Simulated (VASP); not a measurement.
# Rh (Fm-3m) in VASP: elastic constants with PBEsol

Aim: the elastic constants of Rh with PBEsol.

Program: VASP 6.6.1. These are calculated values, not measurements. Logs are shortened: lines on timing, memory, paths and dates and some standing lists are left out, and cuts for length are marked.

### Step 1. The cell of the first run

Symmetry: Fm-3m, No. 225, cubic system. The conventional cell has a = 3.742 Å, b = 3.742 Å, c = 3.742 Å, α = 90.00°, β = 90.00°, γ = 90.00°. Within 3.5 Å of Rh (site symmetry m-3m) lie 12 Rh at 2.65 Å.

### Step 2. Elastic constants, PBEsol

The input, INCAR:

```
  PREC = Accurate
  ENCUT = 600
  EDIFF = 1E-8
  ISMEAR = -1
  SIGMA = 0.1
  LREAL = False
  LASPH = True
  NELM = 100
  ALGO = Normal
  ISIF = 3
  LWAVE = False
  LCHARG = False
  GGA = PS
  IBRION = 6
  NFREE = 2
  POTIM = 0.015
  NSW = 1
```

The input, KPOINTS:

```
Automatic mesh
0
Gamma
  24 24 24
```

The input, POSCAR:

```
Rh
1.0
    0.0000000000      1.8711026378      1.8711026378
    1.8711026378      0.0000000000      1.8711026378
    1.8711026378      1.8711026378      0.0000000000
Rh
1
Direct
    0.0000000000      0.0000000000      0.0000000000
```

Potentials or basis: VASP PAW PBE potentials, release 64 (Rh_pv).

On the command line:

```console
> cat potpaw_PBE.64/Rh_pv/POTCAR > POTCAR
> mpirun -np 1 vasp_std > vasp.out
```

OUTCAR:

```text
PREC = Accurate
   ENCUT = 600
   EDIFF = 1E-8
   ISMEAR = -1
   LREAL = False
   LASPH = True
   NELM = 100
   ISIF = 3
   GGA = PS
   IBRION = 6
   NFREE = 2
   POTIM = 0.015
   NSW = 1

 ion  position               nearest neighbor table
   1  0.000  0.000  0.000-

  LATTYP: Found a face centered cubic cell.
 ALAT       =     3.7422052756

  Lattice vectors:

 A1 = (   0.0000000000,   1.8711026378,   1.8711026378)
 A2 = (   1.8711026378,   0.0000000000,   1.8711026378)
 A3 = (   1.8711026378,   1.8711026378,   0.0000000000)

Analysis of symmetry for initial positions (statically):
=====================================================================
 Subroutine PRICEL returns:
 Original cell was already a primitive cell.

 Routine SETGRP: Setting up the symmetry group for a
 face centered cubic supercell.

 Subroutine GETGRP returns: Found 48 space group operations
 (whereof 48 operations were pure point group operations)
 out of a pool of 48 trial point group operations.

The static configuration has the point symmetry O_h .

Analysis of symmetry for dynamics (positions and initial velocities):
=====================================================================
 Subroutine PRICEL returns:
 Original cell was already a primitive cell.

 Routine SETGRP: Setting up the symmetry group for a
 face centered cubic supercell.

 Subroutine GETGRP returns: Found 48 space group operations
 (whereof 48 operations were pure point group operations)
 out of a pool of 48 trial point group operations.

The dynamic configuration has the point symmetry O_h .

 Subroutine INISYM returns: Found 48 space group operations
 (whereof 48 operations are pure point group operations),
 and found     1 'primitive' translations

----------------------------------------------------------------------------------------

                                     Primitive cell

  volume of cell :      13.1016

  direct lattice vectors                    reciprocal lattice vectors
     0.000000000  1.871102638  1.871102638    -0.267222113  0.267222113  0.267222113
     1.871102638  0.000000000  1.871102638     0.267222113 -0.267222113  0.267222113
     1.871102638  1.871102638  0.000000000     0.267222113  0.267222113 -0.267222113

  length of vectors
     2.646138727  2.646138727  2.646138727     0.462842276  0.462842276  0.462842276

  position of ions in fractional coordinates (direct lattice)
     0.000000000  0.000000000  0.000000000

  ion indices of the primitive-cell ions
   primitive index   ion index
                 1           1

----------------------------------------------------------------------------------------

 KPOINTS: Automatic mesh

Automatic generation of k-mesh.
 Grid dimensions read from file:
 generate k-points for:   24   24   24

 Generating k-lattice:

  Cartesian coordinates                     Fractional coordinates (reciprocal lattice)
    -0.011134255  0.011134255  0.011134255     0.041666667  0.000000000  0.000000000
     0.011134255 -0.011134255  0.011134255     0.000000000  0.041666667  0.000000000
     0.011134255  0.011134255 -0.011134255     0.000000000  0.000000000  0.041666667

  Length of vectors
     0.019285095  0.019285095  0.019285095

  Shift w.r.t. Gamma in fractional coordinates (k-lattice)
     0.000000000  0.000000000  0.000000000

 Subroutine IBZKPT returns following result:
 ===========================================

 Found    413 irreducible k-points:

 Following reciprocal coordinates:
            Coordinates               Weight
  0.000000  0.000000  0.000000      1.000000
  0.041667  0.000000  0.000000      8.000000
  0.083333  0.000000  0.000000      8.000000
  0.125000  0.000000  0.000000      8.000000
  0.166667  0.000000  0.000000      8.000000
  0.208333  0.000000  0.000000      8.000000
[... 16 lines left out ...]
  0.416667  0.041667  0.000000     24.000000
  0.458333  0.041667  0.000000     24.000000
 [... further k-points ...]
   k-points           NKPTS =    413   k-points in BZ     NKDIM =    413   number of bands    NBANDS=     11
   number of dos      NEDOS =    301   number of ions     NIONS =      1
[... 26 lines left out ...]
   PSTRESS=    0.0 pullay stress
   NELECT =      15.0000    total number of electrons
   NUPDOWN=      -1.0000    fix difference up-down
   EMIN   =  10.00;   EMAX   =-10.00  energy-range for DOS
   EFERMI =   0.00;   METHOD = LEGACY
   ISMEAR =    -1;   SIGMA  =   0.10  broadening in eV -4-tet -1-fermi 0-gaus
   EFERMI_NEDOS =   21; number of points for ismear=-14 and -15
   IALGO  =     38    algorithm
   IMIX   =      4    mixing-type and parameters
     AMIX     =   0.40;   BMIX     =  1.00
     AMIX_MAG =   1.60;   BMIX_MAG =  1.00
  volume/ion in A,a.u.               =      13.10        88.41
  Fermi-wavevector in a.u.,A,eV,Ry     =   1.712633  3.236407 39.907409  2.933112
  Thomas-Fermi vector in A             =   2.790526
   LORBIT       =      0    0 simple, 1 ext, 2 COOP (PROOUT), +10 PAW based schemes
   GGA     = PS    functional components
   LHFCALC =     F    Hartree Fock is set to
   AEXX    =    0.0000 exact exchange contribution
   IVDW    =     0    specifies the selected vdW correction
   LEPSILON=     F    determine dielectric tensor
   LRPA    =     F    only Hartree local field effects (RPA)
 finite differences with symmetry
 non-spin polarized calculation
  energy-cutoff  :      600.00
  volume of cell :       13.10
 maximum number of plane-waves:       450
 NGX is ok and might be reduce to    24
   NGX = 11   NGY = 11   NGZ = 11

--------------------------------------- Ionic step        1  -------------------------------------------

 number of electron      15.0000000 magnetization

 Free energy of the ion-electron system (eV)
  ---------------------------------------------------
  ext. energy  EPLUGINS =         0.00000000
  ---------------------------------------------------
  free energy    TOTEN  =        -8.14653858 eV

  energy without entropy =       -8.10654684  energy(sigma->0) =       -8.12654271

------------------------ aborting loop because EDIFF is reached ----------------------------------------

  FORCE on cell =-STRESS in cart. coord.  units (eV):
  Direction    XX          YY          ZZ          XY          YZ          ZX
  --------------------------------------------------------------------------------------
  -------------------------------------------------------------------------------------
  Total        0.7997039      0.7997039      0.7997039      0.0000000      0.0000000      0.0000000
  in kB       97.7950666     97.7950666     97.7950666      0.0000000      0.0000000      0.0000000
  external PRESSURE =      97.7950666 kB  Pullay stress =       0.0000000 kB
[... 86 lines left out ...]
  FREE ENERGIE OF THE ION-ELECTRON SYSTEM (eV)
  ---------------------------------------------------
  free  energy   TOTEN  =        -8.1294832563 eV

  energy  without entropy=       -8.0905590054  energy(sigma->0) =       -8.11002113

[... ionic steps 4 to 12 ...]

--------------------------------------- Ionic step       13  -------------------------------------------

 number of electron      15.0000000 magnetization

------------------------ aborting loop because EDIFF is reached ----------------------------------------
[... 65 lines left out ...]
--------------------------------------- Ionic step       15  -------------------------------------------

 number of electron      15.0000000 magnetization

 Free energy of the ion-electron system (eV)
  ---------------------------------------------------
  ext. energy  EPLUGINS =         0.00000000
  ---------------------------------------------------
  free energy    TOTEN  =        -8.14653829 eV

  energy without entropy =       -8.10654653  energy(sigma->0) =       -8.12654241

 E-fermi :  12.6550     XC(G=0): -14.5309

 val. band max:       12.6512200341   @ k =  -0.4167   0.4583   0.0833
 cond. band min:      12.6590400524   @ k =   0.4167   0.3750   0.0000
 fundamental gap:      0.0078200183
 Fermi energy:        12.6549586900

 k-point     1 :       0.0000    0.0000    0.0000
  band No.  band energies     occupation
      1     -33.7544      2.00000
      2     -33.7544      2.00000
      3     -33.7544      2.00000
      4       4.2477      2.00000
      5       9.3280      2.00000
      6       9.3280      2.00000
      7       9.3280      2.00000
      8      11.6063      1.99994
      9      11.6063      1.99994
     10      28.5489      0.00000
     11      32.8933      0.00000
[... 309 lines left out ...]
 k-point    24 :       0.4583    0.0417    0.0000
  band No.  band energies     occupation
      1     -34.5942      2.00000
      2     -33.8768      2.00000
      3     -33.8763      2.00000
      4       6.1688      2.00000
      5       9.2206      2.00000
      6       9.3390      2.00000
      7      12.1393      1.98854
      8      13.2561      0.00489
      9      13.7928      0.00002
     10      22.3389      0.00000
     11      28.3311      0.00000

 [... further k-points ...]

------------------------ aborting loop because EDIFF is reached ----------------------------------------

  FORCE on cell =-STRESS in cart. coord.  units (eV):
  Direction    XX          YY          ZZ          XY          YZ          ZX
  --------------------------------------------------------------------------------------
  -------------------------------------------------------------------------------------
  Total        0.7997527      0.7997527      0.7997527     -0.0000000     -0.0000000      0.0000000
  in kB       97.8010437     97.8010437     97.8010437     -0.0000000     -0.0000000      0.0000000
  external PRESSURE =      97.8010437 kB  Pullay stress =       0.0000000 kB
[... 16 lines left out ...]
  FREE ENERGIE OF THE ION-ELECTRON SYSTEM (eV)
  ---------------------------------------------------
  free  energy   TOTEN  =        -8.1465382890 eV

  energy  without entropy=       -8.1065465315  energy(sigma->0) =       -8.12654241

 INTERNAL STRAIN TENSORS FROM STRAINED CELLS
 ============================================

 INTERNAL STRAIN TENSOR FOR ION    1 for displacements in x,y,z  (eV/Angst):
          X           Y           Z          XY          YZ          ZX
  --------------------------------------------------------------------------------
  x     0.00000    -0.00000     0.00000     0.00000     0.00000     0.00000
  y     0.00000     0.00000     0.00000    -0.00000     0.00000     0.00000
  z     0.00000    -0.00000     0.00000     0.00000    -0.00000     0.00000

 INTERNAL STRAIN TENSORS FROM DISPLACED ATOMS
 ============================================

 INTERNAL STRAIN TENSOR FOR ION    1 for displacements in x,y,z  (eV/Angst):
          X           Y           Z          XY          YZ          ZX
  --------------------------------------------------------------------------------
  x     0.00000     0.00000     0.00000     0.00000     0.00000     0.00000
  y     0.00000     0.00000     0.00000     0.00000     0.00000     0.00000
  z     0.00000     0.00000     0.00000     0.00000     0.00000     0.00000

 Eigenvectors and eigenvalues of the dynamical matrix
 ----------------------------------------------------

   1 f/i=    0.000000 THz     0.000000 2PiTHz    0.000000 cm-1     0.000000 meV
             X         Y         Z           dx          dy          dz
      0.000000  0.000000  0.000000     0.707107   -0.707107    0.000000

   2 f/i=    0.000000 THz     0.000000 2PiTHz    0.000000 cm-1     0.000000 meV
             X         Y         Z           dx          dy          dz
      0.000000  0.000000  0.000000    -0.707107   -0.707107    0.000000

   3 f/i=    0.000000 THz     0.000000 2PiTHz    0.000000 cm-1     0.000000 meV
             X         Y         Z           dx          dy          dz
      0.000000  0.000000  0.000000     0.000000    0.000000    1.000000

--------------------------------------------------------------------------------------------------------

 ELASTIC MODULI CONTR FROM IONIC RELAXATION (kBar)
 Direction    XX          YY          ZZ          XY          YZ          ZX
 --------------------------------------------------------------------------------
 XX           0.0000      0.0000      0.0000      0.0000      0.0000      0.0000
 YY           0.0000      0.0000      0.0000      0.0000      0.0000      0.0000
 ZZ           0.0000      0.0000      0.0000      0.0000      0.0000      0.0000
 XY           0.0000      0.0000      0.0000      0.0000      0.0000      0.0000
 YZ           0.0000      0.0000      0.0000      0.0000      0.0000      0.0000
 ZX           0.0000      0.0000      0.0000      0.0000      0.0000      0.0000
 --------------------------------------------------------------------------------

 TOTAL ELASTIC MODULI (kBar)
 Direction    XX          YY          ZZ          XY          YZ          ZX
 --------------------------------------------------------------------------------
 XX        5237.4841   2394.0607   2394.0607     -0.0000     -0.0000      0.0000
 YY        2394.0607   5237.4841   2394.0607      0.0000      0.0000      0.0000
 ZZ        2394.0607   2394.0607   5237.4841     -0.0000     -0.0000     -0.0000
 XY          -0.0000      0.0000     -0.0000   2369.0718      0.0000      0.0000
 YZ          -0.0000      0.0000     -0.0000      0.0000   2369.0718      0.0000
 ZX           0.0000      0.0000     -0.0000      0.0000      0.0000   2369.0718
 --------------------------------------------------------------------------------
```

Run time: 40 min. Hardware: 1 thread of Intel Xeon Platinum 8259CL at 2.50GHz (Skylake/Cascade Lake), shared host; peak memory 1.2 GiB.

What came out:

| Item | Value |
| --- | --- |
| Elastic constants C11, C12, C44 | 534, 249, 237 GPa |
| Voigt bulk modulus | 344 GPa |

Elastic tensor in Voigt notation (GPa, in the Cartesian axes of the cell as first typed):
```
534 249 249   0   0   0
249 534 249   0   0   0
249 249 534   0   0   0
  0   0   0 237   0   0
  0   0   0   0 237   0
  0   0   0   0   0 237
```

Clamped-ion elastic tensor (GPa):
```
534 249 249   0   0   0
249 534 249   0   0   0
249 249 534   0   0   0
  0   0   0 237   0   0
  0   0   0   0 237   0
  0   0   0   0   0 237
```

Note on the elastic constants: the cell is under a pressure of 9.8 GPa, the mean of the first three numbers on the first "in kB" line of OUTCAR. By the convention of its IBRION = 6 tables, VASP leaves the pressure out of the nine constants of the upper-left block (C11, C12, …, C33). The slopes of stress against strain, which give the moduli and decide stability, include it. So 9.8 GPa was added to those nine, and the others, such as C44, are unchanged. That makes C11 534 GPa in place of 524, and the Voigt bulk modulus 344 GPa in place of 334. The table in the OUTCAR excerpt is as VASP printed it.

Caveat: the cell is under stress, which shifts elastic constants; the PAW data sets were made with another functional, which shifts forces and pressure a little.
